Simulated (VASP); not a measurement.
CaF2, 3 atoms in the cell. It takes space group Fm-3m (No. 225, cubic). The conventional cell has a = 5.439 Å, b = 5.439 Å, c = 5.439 Å, α = 90.00°, β = 90.00°, γ = 90.00°. Ca (site symmetry m-3m) has 8 F at 2.36 Å within 3.1 Å. Within 3.1 Å of F (site symmetry -43m) lie 4 Ca at 2.36 Å and 6 F at 2.72 Å. 

- Program: VASP 6.6.1
- Task: G0W0 quasiparticle levels
- Functional: PBE
- Potentials or basis: VASP PAW PBE potentials, release 64 (Ca_sv_GW, F_GW)
- Cutoff: 500 eV
- k mesh: 8 × 8 × 8
- Occupations: gaussian, width 0.01 eV
- Spin: no spin polarisation
- Dipole correction: no
- GW scheme: G0W0
- GW iterations: 1
- Cutoff of the response function: 150
- Frequency points: 48
- Empty bands: 53
- Further INCAR settings: ALGO = EVGW0; EDIFF = 1e-08; NBANDS = 65

Potentials or basis: VASP PAW PBE potentials, release 64 (Ca_sv_GW, F_GW).

The run is started by

```bash
$ cat potpaw_PBE.64/Ca_sv_GW/POTCAR potpaw_PBE.64/F_GW/POTCAR > POTCAR
$ cp INCAR.step1 INCAR
$ mpirun -np 1 vasp_std > vasp.out
$ cp INCAR.step2 INCAR
$ mpirun -np 1 vasp_std > vasp.out
$ cp INCAR.step3 INCAR
$ mpirun -np 1 vasp_std > vasp.out
```

Hardware: 1 thread of Intel Xeon 8259CL (shared host).

Task: Estimate the wall time of this run.

Result: It took 55 min on 1 thread of Intel Xeon 8259CL (shared host), peak memory 1.2 GiB. Counts: k points 29.
